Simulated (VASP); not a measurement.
# MnB5 (F-43m) in VASP: notebook

MnB5 is run at these levels: PBE; tasks: relaxation of cell and atoms.

Program: VASP 6.6.1. These are calculated values, not measurements. Logs are shortened: lines on timing, memory, paths and dates and some standing lists are left out, and cuts for length are marked.

### 1 The cell of the first run

Symmetry: F-43m, No. 216, cubic system. Conventional cell: a = 5.367 Å, b = 5.367 Å, c = 5.367 Å, α = 90.00°, β = 90.00°, γ = 90.00°. Mn (site symmetry -43m) has 16 B at 2.22 to 2.32 Å within 2.9 Å. Within 2.9 Å of B (site symmetry -43m) lie 12 B at 2.23 Å and 4 Mn at 2.32 Å. B (site symmetry 3m) has 9 B at 1.87 to 2.23 Å and 3 Mn at 2.22 Å within 2.5 Å.

The cell was built from a structure type or drawn by symmetry, and may not be a known phase.

### 2 Relaxation of cell and atoms, PBE

INCAR reads:

```
PREC = Accurate
ENCUT = 600
EDIFF = 1E-6
ISMEAR = 0
SIGMA = 0.1
LREAL = F
LASPH = T
NELM = 100
ALGO = Normal
ISIF = 3
LWAVE = F
LCHARG = F
GGA = PE
IBRION = 2
NSW = 100
EDIFFG = -0.01
```

KPOINTS reads:

```
Automatic mesh
0
Gamma
  12 12 12
```

POSCAR reads:

```
MnB5
1.0
    0.0000000000      2.6834757204      2.6834757204
    2.6834757204      0.0000000000      2.6834757204
    2.6834757204      2.6834757204      0.0000000000
Mn B
1 5
Direct
    0.0000000000      0.0000000000      0.0000000000
    0.7500000000      0.7500000000      0.7500000000
    0.3730747436      0.3730747436      0.8807757691
    0.3730747436      0.8807757691      0.3730747436
    0.8807757691      0.3730747436      0.3730747436
    0.3730747436      0.3730747436      0.3730747436
```

Potentials or basis: VASP PAW PBE potentials, release 64 (Mn_pv, B).

On the command line:

```bash
cat potpaw_PBE.64/Mn_pv/POTCAR potpaw_PBE.64/B/POTCAR > POTCAR
mpirun -np 1 vasp_std > vasp.out
```

OUTCAR:

```text
PREC = Accurate
   ENCUT = 600
   EDIFF = 1E-6
   ISMEAR = 0
   LREAL = F
   LASPH = T
   NELM = 100
   ISIF = 3
   GGA = PE
   IBRION = 2
   NSW = 100
   EDIFFG = -0.01

 ion  position               nearest neighbor table
   1  0.000  0.000  0.000-   3 2.22   4 2.22   5 2.22   6 2.22   6 2.22   6 2.22   3 2.22   5 2.22
                             5 2.22   3 2.22   4 2.22   4 2.22   2 2.32   2 2.32   2 2.32   2 2.32
   2  0.750  0.750  0.750-   1 2.32   1 2.32   1 2.32   1 2.32
   3  0.373  0.373  0.881-   4 1.87   5 1.87   6 1.87   4 1.93   5 1.93   6 1.93   1 2.22   1 2.22
                             1 2.22
   4  0.373  0.881  0.373-   3 1.87   5 1.87   6 1.87   5 1.93   3 1.93   6 1.93   1 2.22   1 2.22
                             1 2.22
   5  0.881  0.373  0.373-   3 1.87   4 1.87   6 1.87   4 1.93   3 1.93   6 1.93   1 2.22   1 2.22
                             1 2.22
   6  0.373  0.373  0.373-   3 1.87   4 1.87   5 1.87   5 1.93   4 1.93   3 1.93   1 2.22   1 2.22
                             1 2.22

  LATTYP: Found a face centered cubic cell.
 ALAT       =     5.3669514408

  Lattice vectors:

 A1 = (   0.0000000000,   2.6834757204,   2.6834757204)
 A2 = (   2.6834757204,   0.0000000000,   2.6834757204)
 A3 = (   2.6834757204,   2.6834757204,   0.0000000000)

Analysis of symmetry for initial positions (statically):
=====================================================================
 Subroutine PRICEL returns:
 Original cell was already a primitive cell.

 Routine SETGRP: Setting up the symmetry group for a
 face centered cubic supercell.

 Subroutine GETGRP returns: Found 24 space group operations
 (whereof 24 operations were pure point group operations)
 out of a pool of 48 trial point group operations.

The static configuration has the point symmetry T_d .

Analysis of symmetry for dynamics (positions and initial velocities):
=====================================================================
 Subroutine PRICEL returns:
 Original cell was already a primitive cell.

 Routine SETGRP: Setting up the symmetry group for a
 face centered cubic supercell.

 Subroutine GETGRP returns: Found 24 space group operations
 (whereof 24 operations were pure point group operations)
 out of a pool of 48 trial point group operations.

The dynamic configuration has the point symmetry T_d .

 Subroutine INISYM returns: Found 24 space group operations
 (whereof 24 operations are pure point group operations),
 and found     1 'primitive' translations

----------------------------------------------------------------------------------------

                                     Primitive cell

  volume of cell :      38.6476

  direct lattice vectors                    reciprocal lattice vectors
     0.000000000  2.683475720  2.683475720    -0.186325517  0.186325517  0.186325517
     2.683475720  0.000000000  2.683475720     0.186325517 -0.186325517  0.186325517
     2.683475720  2.683475720  0.000000000     0.186325517  0.186325517 -0.186325517

  length of vectors
     3.795007758  3.795007758  3.795007758     0.322725262  0.322725262  0.322725262

  position of ions in fractional coordinates (direct lattice)
     0.000000000  0.000000000  0.000000000
     0.750000000  0.750000000  0.750000000
     0.373074744  0.373074744  0.880775769
     0.373074744  0.880775769  0.373074744
     0.880775769  0.373074744  0.373074744
     0.373074744  0.373074744  0.373074744

  ion indices of the primitive-cell ions
   primitive index   ion index
                 1           1
                 2           2
                 3           3
                 4           4
                 5           5
                 6           6

----------------------------------------------------------------------------------------

 KPOINTS: Automatic mesh

Automatic generation of k-mesh.
 Grid dimensions read from file:
 generate k-points for:   12   12   12

 Generating k-lattice:

  Cartesian coordinates                     Fractional coordinates (reciprocal lattice)
    -0.015527126  0.015527126  0.015527126     0.083333333  0.000000000  0.000000000
     0.015527126 -0.015527126  0.015527126     0.000000000  0.083333333  0.000000000
     0.015527126  0.015527126 -0.015527126     0.000000000  0.000000000  0.083333333

  Length of vectors
     0.026893772  0.026893772  0.026893772

  Shift w.r.t. Gamma in fractional coordinates (k-lattice)
     0.000000000  0.000000000  0.000000000

 Subroutine IBZKPT returns following result:
 ===========================================

 Found     72 irreducible k-points:

 Following reciprocal coordinates:
            Coordinates               Weight
  0.000000  0.000000  0.000000      1.000000
  0.083333  0.000000  0.000000      8.000000
  0.166667  0.000000  0.000000      8.000000
  0.250000  0.000000  0.000000      8.000000
  0.333333  0.000000  0.000000      8.000000
  0.416667  0.000000  0.000000      8.000000
[... 16 lines left out ...]
  0.500000  0.166667  0.000000     24.000000
 -0.416667  0.166667  0.000000     24.000000
 [... further k-points ...]
   k-points           NKPTS =     72   k-points in BZ     NKDIM =     72   number of bands    NBANDS=     18
   number of dos      NEDOS =    301   number of ions     NIONS =      6
   total plane-waves  NPLWV =  27000
   dimension x,y,z NGX =    30 NGY =   30 NGZ =   30
   dimension x,y,z NGXF=    60 NGYF=   60 NGZF=   60
   ions per type =               1   5
   NGX,Y,Z   is equivalent  to a cutoff of  13.14, 13.14, 13.14 a.u.
   NGXF,Y,Z  is equivalent  to a cutoff of  26.28, 26.28, 26.28 a.u.
 SYSTEM =  unknown system
   PREC   = accura    normal or accurate (medium, high low for compatibility)
   ISTART =      0    job   : 0-new  1-cont  2-samecut
   ICHARG =      2    charge: 1-file 2-atom 10-const
   ISPIN  =      1    spin polarized calculation?
   LNONCOLLINEAR =      F non collinear calculations
   LSORBIT =      F    spin-orbit coupling
   LASPH  =      T    aspherical Exc in radial PAW
   ENCUT  =  600.0 eV  44.10 Ry    6.64 a.u.   7.58  7.58  7.58*2*pi/ulx,y,z
   NELM   =    100;   NELMIN=  2; NELMDL= -5     # of ELM steps
   EDIFF  = 0.1E-05   stopping-criterion for ELM
   LREAL  =      F    real-space projection
   EDIFFG = -.1E-01   stopping-criterion for IOM
   NSW    =    100    number of steps for IOM
   IBRION =      2    ionic relax: 0-MD 1-quasi-New 2-CG
   NFREE  =      1    steps in history (QN), initial steepest desc. (CG)
   ISIF   =      3    stress and relaxation
   ISYM   =      2    0-nonsym 1-usesym 2-fastsym
   POTIM  = 0.5000    time-step for ionic-motion
   TEBEG  =    0.0;   TEEND  =   0.0 temperature during run
   PSTRESS=    0.0 pullay stress
   NELECT =      28.0000    total number of electrons
   NUPDOWN=      -1.0000    fix difference up-down
   EMIN   =  10.00;   EMAX   =-10.00  energy-range for DOS
   EFERMI =   0.00;   METHOD = LEGACY
   ISMEAR =     0;   SIGMA  =   0.10  broadening in eV -4-tet -1-fermi 0-gaus
   EFERMI_NEDOS =   21; number of points for ismear=-14 and -15
   IALGO  =     38    algorithm
   IMIX   =      4    mixing-type and parameters
     AMIX     =   0.40;   BMIX     =  1.00
     AMIX_MAG =   1.60;   BMIX_MAG =  1.00
  volume/ion in A,a.u.               =       6.44        43.47
  Fermi-wavevector in a.u.,A,eV,Ry     =   1.470347  2.778553 29.414711  2.161920
  Thomas-Fermi vector in A             =   2.585615
   LORBIT       =      0    0 simple, 1 ext, 2 COOP (PROOUT), +10 PAW based schemes
   GGA     = PE    functional components
   LHFCALC =     F    Hartree Fock is set to
   AEXX    =    0.0000 exact exchange contribution
   IVDW    =     0    specifies the selected vdW correction
   LEPSILON=     F    determine dielectric tensor
   LRPA    =     F    only Hartree local field effects (RPA)
 conjugate gradient relaxation of ions
 non-spin polarized calculation
 Gauss-broadening in eV      SIGMA  =   0.10
  energy-cutoff  :      600.00
  volume of cell :       38.65
 maximum number of plane-waves:      1308
   NGX = 15   NGY = 15   NGZ = 15

--------------------------------------- Ionic step        1  -------------------------------------------

 number of electron      28.0000000 magnetization

 Free energy of the ion-electron system (eV)
  ---------------------------------------------------
  ext. energy  EPLUGINS =         0.00000000
  ---------------------------------------------------
  free energy    TOTEN  =       -39.17675830 eV

  energy without entropy =      -39.17473160  energy(sigma->0) =      -39.17574495

------------------------ aborting loop because EDIFF is reached ----------------------------------------

  FORCE on cell =-STRESS in cart. coord.  units (eV):
  Direction    XX          YY          ZZ          XY          YZ          ZX
  --------------------------------------------------------------------------------------
  -------------------------------------------------------------------------------------
  Total       -0.0395985     -0.0395985     -0.0395985      0.0000000      0.0000000     -0.0000000
  in kB       -1.6415967     -1.6415967     -1.6415967      0.0000000      0.0000000     -0.0000000
  external PRESSURE =      -1.6415967 kB  Pullay stress =       0.0000000 kB

 VOLUME and BASIS-vectors are now :
 -----------------------------------------------------------------------------
  energy-cutoff  :      600.00
  volume of cell :       38.65
      direct lattice vectors                 reciprocal lattice vectors
     0.000000000  2.683475720  2.683475720    -0.186325517  0.186325517  0.186325517
     2.683475720  0.000000000  2.683475720     0.186325517 -0.186325517  0.186325517
     2.683475720  2.683475720  0.000000000     0.186325517  0.186325517 -0.186325517

 POSITION                                       TOTAL-FORCE (eV/Angst)
 -----------------------------------------------------------------------------------
      0.00000      0.00000      0.00000         0.000000      0.000000      0.000000
      4.02521      4.02521      4.02521         0.000000      0.000000      0.000000
      3.36468      3.36468      2.00227         0.013248      0.013248     -0.013248
      3.36468      2.00227      3.36468         0.013248     -0.013248      0.013248
      2.00227      3.36468      3.36468        -0.013248      0.013248      0.013248
      2.00227      2.00227      2.00227        -0.013248     -0.013248     -0.013248
 -----------------------------------------------------------------------------------
    total drift:                                0.000000      0.000000      0.000000

  FREE ENERGIE OF THE ION-ELECTRON SYSTEM (eV)
  ---------------------------------------------------
  free  energy   TOTEN  =       -39.1767583007 eV

  energy  without entropy=      -39.1747315963  energy(sigma->0) =      -39.17574495

--------------------------------------- Ionic step        2  -------------------------------------------

 number of electron      28.0000000 magnetization

 Free energy of the ion-electron system (eV)
  ---------------------------------------------------
  ext. energy  EPLUGINS =         0.00000000
  ---------------------------------------------------
  free energy    TOTEN  =       -39.17682502 eV

  energy without entropy =      -39.17486144  energy(sigma->0) =      -39.17584323

 E-fermi :  11.8387     XC(G=0): -13.4710

 val. band max:       11.7844808689   @ k =   0.5000   0.0833   0.0000
 cond. band min:      11.8953790610   @ k =  -0.1667   0.1667   0.0000
 fundamental gap:      0.1108981922
 Fermi energy:        11.8387082433

 k-point     1 :       0.0000    0.0000    0.0000
  band No.  band energies     occupation
      1     -37.2781      2.00000
      2     -37.2781      2.00000
      3     -37.2781      2.00000
      4      -6.5834      2.00000
      5       1.4032      2.00000
      6       3.2471      2.00000
[... 481 lines left out ...]
      5      -2.6063      2.00000
      6       0.5767      2.00000
[... 10 lines left out ...]
     17      13.4914      0.00000
     18      14.5668      0.00000

 [... further k-points ...]

------------------------ aborting loop because EDIFF is reached ----------------------------------------

  FORCE on cell =-STRESS in cart. coord.  units (eV):
  Direction    XX          YY          ZZ          XY          YZ          ZX
  --------------------------------------------------------------------------------------
  -------------------------------------------------------------------------------------
  Total        0.0220743      0.0220743      0.0220743      0.0000000      0.0000000      0.0000000
  in kB        0.9159877      0.9159877      0.9159877      0.0000000      0.0000000      0.0000000
  external PRESSURE =       0.9159877 kB  Pullay stress =       0.0000000 kB

 VOLUME and BASIS-vectors are now :
 -----------------------------------------------------------------------------
  energy-cutoff  :      600.00
  volume of cell :       38.61
      direct lattice vectors                 reciprocal lattice vectors
     0.000000000  2.682621330  2.682621330    -0.186384860  0.186384860  0.186384860
     2.682621330 -0.000000000  2.682621330     0.186384860 -0.186384860  0.186384860
     2.682621330  2.682621330 -0.000000000     0.186384860  0.186384860 -0.186384860

 POSITION                                       TOTAL-FORCE (eV/Angst)
 -----------------------------------------------------------------------------------
      0.00000      0.00000      0.00000         0.000000      0.000000      0.000000
      4.02393      4.02393      4.02393         0.000000      0.000000      0.000000
      3.36425      3.36425      2.00100        -0.001850     -0.001850      0.001850
      3.36425      2.00100      3.36425        -0.001850      0.001850     -0.001850
      2.00100      3.36425      3.36425         0.001850     -0.001850     -0.001850
      2.00100      2.00100      2.00100         0.001850      0.001850      0.001850
 -----------------------------------------------------------------------------------
    total drift:                                0.000000      0.000000      0.000000

  FREE ENERGIE OF THE ION-ELECTRON SYSTEM (eV)
  ---------------------------------------------------
  free  energy   TOTEN  =       -39.1768250234 eV

  energy  without entropy=      -39.1748614383  energy(sigma->0) =      -39.17584323

 reached required accuracy - stopping structural energy minimisation
```

It took 40 s on 1 thread of Intel Xeon 6975P-C (Granite Rapids), shared host; peak memory 0.2 GiB.

Results:

```
Free energy                           : -39.1768 eV
Relaxed volume                        : 6.44 Å³/atom
Relaxed cell                          : a = 3.794 Å, b = 3.794 Å, c = 3.794 Å, α = 60.00°, β = 60.00°, γ = 60.00°
Space group after relaxing (to 0.1 Å) : F-43m (No. 216)
Energy gained by relaxing             : 0.0 meV/atom
Ionic steps                           : 2
Pressure after relaxing               : 0.1 GPa
Largest force after relaxing          : 0.003 eV/Å
Band gap on the k mesh                : zero (bands 14 and 15 overlap by 0.22 eV)
```

Forces on the atoms (eV/Å):
```
Mn   0.000  0.000  0.000
B    0.000  0.000  0.000
B   -0.002 -0.002  0.002
B   -0.002  0.002 -0.002
B    0.002 -0.002 -0.002
B    0.002  0.002  0.002
```

Final structure:
```
Mn B
1.0
     0.00000    2.68262    2.68262
     2.68262    0.00000    2.68262
     2.68262    2.68262    0.00000
Mn B
1 5
Cartesian
  0.0000 0.0000 0.0000
  4.0239 4.0239 4.0239
  3.3642 3.3642 2.0010
  3.3642 2.0010 3.3642
  2.0010 3.3642 3.3642
  2.0010 2.0010 2.0010
```

Caveat: the run has no spin polarisation. Spin polarisation is off, so any magnetic state and its effect on volume and gap are missing.

(Continued in part 2 of 2.)
